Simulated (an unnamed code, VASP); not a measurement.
Two plane-wave programs on Ta

INCAR

```
SYSTEM = Ta
ALGO     = Normal         ! electronic algorithm
EDIFF    = 1E-7           ! SCF threshold, eV
EDIFFG   = -0.01          ! ionic threshold
ENCUT    = 600            ! plane-wave cutoff, eV
GGA      = PE             ! functional
IBRION   = 2              ! ionic algorithm
ISIF     = 3              ! what is computed and relaxed
ISMEAR   = -1             ! smearing method
LASPH    = .TRUE.         ! aspherical terms in the spheres
LCHARG   = .FALSE.        ! write CHGCAR
LREAL    = .FALSE.        ! projectors in reciprocal space
LWAVE    = .FALSE.        ! write WAVECAR
NELM     = 80             ! most SCF steps
NSW      = 80             ! ionic steps
PREC     = Accurate       ! precision mode
SIGMA    = 0.1            ! smearing width, eV
```

Contents of KPOINTS:

```
k-points
0
G
  9 9 9
  0 0 0
```

Contents of POSCAR:

```
Ta
1.0
    0.0000000000      2.8998653517      2.8998653517
    2.8998653517      0.0000000000      2.8998653517
    2.8998653517      2.8998653517      0.0000000000
Ta
2
Direct
    0.1250000000      0.1250000000      0.1250000000
    0.8750000000      0.8750000000      0.8750000000
```

Input for the unnamed code:

```yaml
crystal:
  lattice:
    - [0.0, 2.8998653517, 2.8998653517]
    - [2.8998653517, 0.0, 2.8998653517]
    - [2.8998653517, 2.8998653517, 0.0]
  atoms:
    - { symbol: Ta, position: [0.125, 0.125, 0.125] }
    - { symbol: Ta, position: [0.875, 0.875, 0.875] }
hamiltonian:
  xc: pbe
  pseudopotentials:
    kind: paw
    paw:
      Ta: "pseudopotentials/Ta.paw"
basis:
  ecutwfc: 420
  fft_grid_basis: typed
kpoints:
  mp_grid: { grid: [9, 9, 9], shift: [0, 0, 0] }
magnetization:
  spin_polarized: false
scf:
  occupations: { method: fermi_dirac, width: 0.1 }
relax:
  max_steps: 60
  f_tol: 0.01
  cell: {}
```

Alike in both runs: task relaxation of cell and atoms; functional PBE; k mesh 9 × 9 × 9; occupations fermi-dirac, width 0.1 eV; no spin polarisation.

```csv
,VASP,unnamed code
version,VASP 6.6.1,unnamed code
potentials or method,"VASP PAW PBE potentials, release 64 (Ta_pv), cutoff 600 eV","plane waves (420 eV) with PAW, scalar-relativistic"
valence electrons in the cell,22,26
```

|  | VASP | unnamed code | unnamed code less VASP |
| --- | --- | --- | --- |
| relaxed volume (Å³/atom) | 28.48 | 28.46 | -0.025 |
| relaxed cell length with the largest relative difference (Å) | 4.319 | 4.318 | -0.0013 |

VASP's potentials hold 22 valence electrons a cell and the unnamed code's 26, so a difference there can come from the potentials and not from the codes.

Neither program's run includes spin-orbit coupling. Noted on VASP's run: the volume moved by over 15 %.

Run times:

- unnamed code: 11 s of wall time on 1 thread of an Intel Xeon Platinum 8259CL (Skylake/Cascade Lake), started by `dft run input.yaml --threads 1 --pin off --max-ram 3584MiB --backend cpu --events-out ev --progress --plain --runs-dir out`.

Each time is that of a single run on a shared host, so it is rough. The unnamed code's time covers its whole relaxation, of 5 steps. The unnamed code was a development build.
